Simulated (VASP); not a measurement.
# Si4B (P6/mmm) in VASP: notebook

The runs below take Si4B through single point, relaxation of cell and atoms, with PBE.

All numbers are computed with VASP 6.6.1; they aren't measurements. Logs are shortened: lines on timing, memory, paths and dates and some standing lists are left out, and cuts for length are marked.

## (1) The cell of the first run

It takes space group P6/mmm (No. 191, hexagonal). The conventional cell has a = 4.020 Å, b = 4.020 Å, c = 5.944 Å, α = 90.00°, β = 90.00°, γ = 120.00°. Within 2.6 Å of Si (site symmetry 6mm) lie 1 B at 1.91 Å and 7 Si at 2.12 to 2.55 Å. Si (site symmetry -6m2) has 9 Si at 2.32 to 2.55 Å within 3.1 Å. B (site symmetry 6/mmm) has 2 Si at 1.91 Å within 2.5 Å.

The cell was generated, and may not be a known phase.

## (2) Single point, PBE

File INCAR:

```
SYSTEM = Si4B
ALGO = Normal
EDIFF = 1E-7
ENCUT = 520
GGA = PE
ISIF = 2
ISMEAR = 0
LASPH = .TRUE.
LCHARG = .FALSE.
LREAL = .FALSE.
LWAVE = .FALSE.
NBANDS = 18
NELM = 100
PREC = Accurate
SIGMA = 0.1
```

File KPOINTS:

```
k-points
0
G
  6 6 4
  0 0 0
```

File POSCAR:

```
Si4B
1.0
    4.0198385400      0.0000000000      0.0000000000
   -2.0099192700      3.4812823000      0.0000000000
    0.0000000000      0.0000000000      5.9442271400
Si B
4 1
Direct
    0.0000000000      0.0000000000      0.1786914500
    0.0000000000      0.0000000000      0.8213085500
    0.3333333300      0.6666666700      0.0000000000
    0.6666666700      0.3333333300      0.0000000000
    0.0000000000      0.0000000000      0.5000000000
```

Potentials or basis: VASP PAW PBE potentials, release 64 (Si, B).

Run with:

```sh
cat potpaw_PBE.64/Si/POTCAR potpaw_PBE.64/B/POTCAR > POTCAR
mpirun -np 1 vasp_std > vasp.out
```

OUTCAR:

```text
SYSTEM = Si4B
   EDIFF = 1E-7
   ENCUT = 520
   GGA = PE
   ISIF = 2
   ISMEAR = 0
   LASPH = .TRUE.
   LREAL = .FALSE.
   NELM = 100
   PREC = Accurate

 ion  position               nearest neighbor table
   1  0.000  0.000  0.179-   5 1.91   2 2.12   4 2.55   3 2.55   4 2.55   3 2.55   4 2.55   3 2.55

   2  0.000  0.000  0.821-   5 1.91   1 2.12   4 2.55   3 2.55   4 2.55   3 2.55   4 2.55   3 2.55

   3  0.333  0.667  0.000-   4 2.32   4 2.32   4 2.32   1 2.55   2 2.55   2 2.55   1 2.55   2 2.55
                             1 2.55
   4  0.667  0.333  0.000-   3 2.32   3 2.32   3 2.32   1 2.55   2 2.55   1 2.55   2 2.55   1 2.55
                             2 2.55
   5  0.000  0.000  0.500-   1 1.91   2 1.91

  LATTYP: Found a hexagonal cell.
 ALAT       =     4.0198385400
 C/A-ratio  =     1.4787228594

  Lattice vectors:

 A1 = (   4.0198385400,   0.0000000000,   0.0000000000)
 A2 = (  -2.0099192700,   3.4812823000,   0.0000000000)
 A3 = (   0.0000000000,   0.0000000000,   5.9442271400)

Analysis of symmetry for initial positions (statically):
=====================================================================
 Subroutine PRICEL returns:
 Original cell was already a primitive cell.

 Routine SETGRP: Setting up the symmetry group for a
 hexagonal supercell.

 Subroutine GETGRP returns: Found 24 space group operations
 (whereof 24 operations were pure point group operations)
 out of a pool of 24 trial point group operations.

The static configuration has the point symmetry D_6h.

Analysis of symmetry for dynamics (positions and initial velocities):
=====================================================================
 Subroutine PRICEL returns:
 Original cell was already a primitive cell.

 Routine SETGRP: Setting up the symmetry group for a
 hexagonal supercell.

 Subroutine GETGRP returns: Found 24 space group operations
 (whereof 24 operations were pure point group operations)
 out of a pool of 24 trial point group operations.

The dynamic configuration has the point symmetry D_6h.

 Subroutine INISYM returns: Found 24 space group operations
 (whereof 24 operations are pure point group operations),
 and found     1 'primitive' translations

----------------------------------------------------------------------------------------

                                     Primitive cell

  volume of cell :      83.1847

  direct lattice vectors                    reciprocal lattice vectors
     4.019838540  0.000000000  0.000000000     0.248766210  0.143625238  0.000000000
    -2.009919270  3.481282300  0.000000000     0.000000000  0.287250477  0.000000000
     0.000000000  0.000000000  5.944227140     0.000000000  0.000000000  0.168230449

  length of vectors
     4.019838540  4.019838545  5.944227140     0.287250477  0.287250477  0.168230449

  position of ions in fractional coordinates (direct lattice)
     0.000000000  0.000000000  0.178691450
     0.000000000  0.000000000  0.821308550
     0.333333330  0.666666670  0.000000000
     0.666666670  0.333333330  0.000000000
     0.000000000  0.000000000  0.500000000

  ion indices of the primitive-cell ions
   primitive index   ion index
                 1           1
                 2           2
                 3           3
                 4           4
                 5           5

----------------------------------------------------------------------------------------

 KPOINTS: k-points

Automatic generation of k-mesh.
 Grid dimensions read from file:
 generate k-points for:    6    6    4

 Generating k-lattice:

  Cartesian coordinates                     Fractional coordinates (reciprocal lattice)
     0.041461035  0.023937540  0.000000000     0.166666667  0.000000000  0.000000000
     0.000000000  0.047875079  0.000000000     0.000000000  0.166666667  0.000000000
     0.000000000  0.000000000  0.042057612     0.000000000  0.000000000  0.250000000

  Length of vectors
     0.047875079  0.047875079  0.042057612

  Shift w.r.t. Gamma in fractional coordinates (k-lattice)
     0.000000000  0.000000000  0.000000000

 Subroutine IBZKPT returns following result:
 ===========================================

 Found     21 irreducible k-points:

 Following reciprocal coordinates:
            Coordinates               Weight
  0.000000  0.000000  0.000000      1.000000
  0.166667 -0.000000  0.000000      6.000000
  0.333333  0.000000  0.000000      6.000000
  0.500000 -0.000000  0.000000      3.000000
  0.166667  0.166667  0.000000      6.000000
  0.333333  0.166667  0.000000     12.000000
[... 13 lines left out ...]
  0.333333  0.166667  0.500000     12.000000
  0.333333  0.333333  0.500000      2.000000
   k-points           NKPTS =     21   k-points in BZ     NKDIM =     21   number of bands    NBANDS=     18
   number of dos      NEDOS =    301   number of ions     NIONS =      5
   total plane-waves  NPLWV =  43200
   dimension x,y,z NGX =    30 NGY =   30 NGZ =   48
   dimension x,y,z NGXF=    60 NGYF=   60 NGZF=   96
   ions per type =               4   1
   NGX,Y,Z   is equivalent  to a cutoff of  12.41, 12.41, 13.42 a.u.
   NGXF,Y,Z  is equivalent  to a cutoff of  24.81, 24.81, 26.85 a.u.
 SYSTEM =  Si4B
   PREC   = accura    normal or accurate (medium, high low for compatibility)
   ISTART =      0    job   : 0-new  1-cont  2-samecut
   ICHARG =      2    charge: 1-file 2-atom 10-const
   ISPIN  =      1    spin polarized calculation?
   LNONCOLLINEAR =      F non collinear calculations
   LSORBIT =      F    spin-orbit coupling
   LASPH  =      T    aspherical Exc in radial PAW
   ENCUT  =  520.0 eV  38.22 Ry    6.18 a.u.   7.47  7.47 11.05*2*pi/ulx,y,z
   NELM   =    100;   NELMIN=  2; NELMDL= -5     # of ELM steps
   EDIFF  = 0.1E-06   stopping-criterion for ELM
   LREAL  =      F    real-space projection
   EDIFFG = 0.1E-05   stopping-criterion for IOM
   NSW    =      0    number of steps for IOM
   IBRION =     -1    ionic relax: 0-MD 1-quasi-New 2-CG
   NFREE  =      0    steps in history (QN), initial steepest desc. (CG)
   ISIF   =      2    stress and relaxation
   ISYM   =      2    0-nonsym 1-usesym 2-fastsym
   POTIM  = 0.5000    time-step for ionic-motion
   TEBEG  =    0.0;   TEEND  =   0.0 temperature during run
   PSTRESS=    0.0 pullay stress
   NELECT =      19.0000    total number of electrons
   NUPDOWN=      -1.0000    fix difference up-down
   EMIN   =  10.00;   EMAX   =-10.00  energy-range for DOS
   EFERMI =   0.00;   METHOD = LEGACY
   ISMEAR =     0;   SIGMA  =   0.10  broadening in eV -4-tet -1-fermi 0-gaus
   EFERMI_NEDOS =   21; number of points for ismear=-14 and -15
   IALGO  =     38    algorithm
   IMIX   =      4    mixing-type and parameters
     AMIX     =   0.40;   BMIX     =  1.00
     AMIX_MAG =   1.60;   BMIX_MAG =  1.00
  volume/ion in A,a.u.               =      16.64       112.27
  Fermi-wavevector in a.u.,A,eV,Ry     =   1.000718  1.891082 13.625365  1.001436
  Thomas-Fermi vector in A             =   2.133093
   LORBIT       =      0    0 simple, 1 ext, 2 COOP (PROOUT), +10 PAW based schemes
   GGA     = PE    functional components
   LHFCALC =     F    Hartree Fock is set to
   AEXX    =    0.0000 exact exchange contribution
   IVDW    =     0    specifies the selected vdW correction
   LEPSILON=     F    determine dielectric tensor
   LRPA    =     F    only Hartree local field effects (RPA)
 non-spin polarized calculation
 Gauss-broadening in eV      SIGMA  =   0.10
  energy-cutoff  :      520.00
  volume of cell :       83.18
 maximum number of plane-waves:      2266
 NGX is ok and might be reduce to    30

 number of electron      18.9999999 magnetization

 Free energy of the ion-electron system (eV)
  ---------------------------------------------------
  ext. energy  EPLUGINS =         0.00000000
  ---------------------------------------------------
  free energy    TOTEN  =       -22.18467237 eV

  energy without entropy =      -22.16711223  energy(sigma->0) =      -22.17589230

 E-fermi :   6.3706     XC(G=0):  -9.6554

 val. band max:        6.3139582364   @ k =   0.0000   0.0000   0.5000
 cond. band min:       6.3818538968   @ k =   0.3333   0.1667   0.0000
 fundamental gap:      0.0678956604
 Fermi energy:         6.3705948472

 k-point     1 :       0.0000    0.0000    0.0000
  band No.  band energies     occupation
      1      -8.8645      2.00000
      2      -2.2462      2.00000
      3      -1.4924      2.00000
      4       1.8721      2.00000
      5       1.8721      2.00000
      6       2.4471      2.00000
[... 10 lines left out ...]
     17      11.3038      0.00000
     18      11.3038      0.00000

 k-point     2 :       0.1667   -0.0000    0.0000
  band No.  band energies     occupation
      1      -8.5447      2.00000
      2      -1.9843      2.00000
      3      -1.5471      2.00000
      4      -0.6237      2.00000
      5       0.6097      2.00000
      6       1.8554      2.00000
[... 10 lines left out ...]
     17      12.5027      0.00000
     18      12.9754      0.00000

 k-point     3 :       0.3333    0.0000    0.0000
  band No.  band energies     occupation
      1      -7.6068      2.00000
      2      -3.6472      2.00000
      3      -1.2806      2.00000
      4      -0.9548      2.00000
      5      -0.2984      2.00000
      6       1.0706      2.00000
[... 10 lines left out ...]
     17      13.1776      0.00000
     18      14.3248      0.00000

 k-point     4 :       0.5000   -0.0000    0.0000
  band No.  band energies     occupation
      1      -6.4867      2.00000
      2      -5.3483      2.00000
      3      -0.8353      2.00000
      4      -0.7122      2.00000
      5      -0.6028      2.00000
      6       0.8235      2.00000
[... 312 lines left out ...]
      4      -1.5876      2.00000
      5       1.7728      2.00000
      6       2.1377      2.00000
[... 10 lines left out ...]
     17      11.6697      0.00000
     18      12.9147      0.00000

 k-point    20 :       0.3333    0.1667    0.5000
  band No.  band energies     occupation
      1      -6.6749      2.00000
      2      -4.4799      2.00000
      3      -2.4994      2.00000
      4      -2.2626      2.00000
      5       1.7873      2.00000
      6       1.9575      2.00000
[... 10 lines left out ...]
     17      12.3187      0.00000
     18      13.7888      0.00000

 k-point    21 :       0.3333    0.3333    0.5000
  band No.  band energies     occupation
      1      -5.8274      2.00000
      2      -4.3685      2.00000
      3      -4.3685      2.00000
      4      -2.0660      2.00000
      5       2.0877      2.00000
      6       2.3627      2.00000
[... 10 lines left out ...]
     17      12.8284      0.00000
     18      14.2553      0.00000

------------------------ aborting loop because EDIFF is reached ----------------------------------------

  FORCE on cell =-STRESS in cart. coord.  units (eV):
  Direction    XX          YY          ZZ          XY          YZ          ZX
  --------------------------------------------------------------------------------------
  -------------------------------------------------------------------------------------
  Total        5.9029017      5.9029017     11.0001782     -0.0000000     -0.0000000     -0.0000000
  in kB      113.6927793    113.6927796    211.8688226     -0.0000000     -0.0000000     -0.0000000
  external PRESSURE =     146.4181272 kB  Pullay stress =       0.0000000 kB

 VOLUME and BASIS-vectors are now :
 -----------------------------------------------------------------------------
  energy-cutoff  :      520.00
  volume of cell :       83.18
      direct lattice vectors                 reciprocal lattice vectors
     4.019838540  0.000000000  0.000000000     0.248766210  0.143625238  0.000000000
    -2.009919270  3.481282300  0.000000000     0.000000000  0.287250477  0.000000000
     0.000000000  0.000000000  5.944227140     0.000000000  0.000000000  0.168230449

 POSITION                                       TOTAL-FORCE (eV/Angst)
 -----------------------------------------------------------------------------------
      0.00000      0.00000      1.06218        -0.000000      0.000000      5.110870
      0.00000      0.00000      4.88204        -0.000000     -0.000000     -5.110870
     -0.00000      2.32085      0.00000        -0.000000     -0.000000     -0.000000
      2.00992      1.16043      0.00000         0.000000     -0.000000     -0.000000
      0.00000      0.00000      2.97211        -0.000000     -0.000000     -0.000000
 -----------------------------------------------------------------------------------
    total drift:                                0.000000     -0.000000     -0.000000

  FREE ENERGIE OF THE ION-ELECTRON SYSTEM (eV)
  ---------------------------------------------------
  free  energy   TOTEN  =       -22.1846723700 eV

  energy  without entropy=      -22.1671122254  energy(sigma->0) =      -22.17589230
```

It took 39 s on 1 thread of Intel Xeon 8259CL, shared host; peak memory 0.17 GiB.

What came out:

```yaml
Free_energy: -22.1847 eV
Pressure: 14.6 GPa
Largest_force: 5.111 eV/Å
Band_gap_on_the_k_mesh: zero (an odd number of electrons rules out a gap without spin polarisation)
```

Forces on the atoms (eV/Å):
```
Si   0.000  0.000  5.111
Si   0.000  0.000 -5.111
Si   0.000  0.000  0.000
Si   0.000  0.000  0.000
B    0.000  0.000  0.000
```

Levels at points of the mesh, in eV from the Fermi level:
```csv
k point,band 7,band 8,band 9,band 10,band 11,band 12
"(0.00, 0.00, 0.00)",-3.92,-3.34,-1.75,-0.71,1.48,1.48
"(0.50, 0.00, 0.00)",-4.34,-1.28,-0.55,0.24,0.69,3.13
"(0.00, 0.00, 0.50)",-3.92,-3.92,-3.19,-0.69,-0.06,-0.06
"(0.50, 0.00, 0.50)",-4.18,-2.18,-1.08,0.88,1.75,3.07
```

Caveat: the stress differs along the axes, from 11 to 21 GPa; an odd number of electrons without spin polarisation forces a metal; a magnetic or distorted state may lie lower.

## (3) Single point, PBE

This run uses another cell than the first one, of 18.82 Å³/atom.

File INCAR:

```
SYSTEM = Si4B
PREC = Accurate ; ENCUT = 520
EDIFF = 1E-6 ; ISMEAR = 0
SIGMA = 0.1 ; LREAL = .False.
LASPH = .True. ; NELM = 80
ALGO = Normal ; ISIF = 2
LWAVE = .False. ; LCHARG = .False.
GGA = PE ; NBANDS = 18
```

File KPOINTS:

```
regular mesh
0
Gamma
  6 6 4
  0 0 0
```

File POSCAR:

```
Si4B
1.0
    4.0774823203      0.0000000000      0.0000000000
   -2.0387411602      3.5312032729      0.0000000000
    0.0000000000      0.0000000000      6.5367865455
Si B
4 1
Direct
    0.0000000000      0.0000000000      0.2094046773
    0.0000000000      0.0000000000      0.7905953227
    0.3333333333      0.6666666667      0.0000000000
    0.6666666667      0.3333333333      0.0000000000
    0.0000000000      0.0000000000      0.5000000000
```

Potentials or basis: VASP PAW PBE potentials, release 64 (Si, B).

Run with:

```sh
cat potpaw_PBE.64/Si/POTCAR potpaw_PBE.64/B/POTCAR > POTCAR
mpirun -np 1 vasp_std > vasp.out
```

Wall time 40 s (1 thread of Intel Xeon 8259CL, shared host); peak memory 0.17 GiB.

Results (log left out):

```yaml
Free_energy: -23.4030 eV
Pressure: -0.3 GPa
Largest_force: 0.023 eV/Å
Band_gap_on_the_k_mesh: zero (an odd number of electrons rules out a gap without spin polarisation)
```

Forces in eV/Å, atoms in the order of the input:
```
Si   0.000  0.000 -0.023
Si   0.000  0.000  0.023
Si   0.000  0.000  0.000
Si   0.000  0.000  0.000
B    0.000  0.000  0.000
```

Stress tensor (GPa, compression positive):
```
-0.36  0.00  0.00
 0.00 -0.36  0.00
 0.00  0.00 -0.04
```

Levels at points of the mesh, in eV from the Fermi level:
```tsv
k point	band 7	band 8	band 9	band 10	band 11	band 12	band 13	band 14
(0.00, 0.00, 0.00)	-2.46	-2.32	-1.39	-0.43	1.57	1.57	1.80	1.80
(0.50, 0.00, 0.00)	-3.93	-1.31	-0.97	0.40	0.61	2.30	3.94	5.06
(0.00, 0.00, 0.50)	-2.32	-2.32	-0.96	-0.42	0.12	0.12	3.64	4.04
(0.50, 0.00, 0.50)	-3.39	-2.77	-0.78	0.53	1.62	2.06	3.33	3.71
```

Caveat: an odd number of electrons without spin polarisation forces a metal; a magnetic or distorted state may lie lower.

(Part 1 of 3 ends here.)

The gap in the log of VASP goes by the Fermi energy; the results here count the filled bands.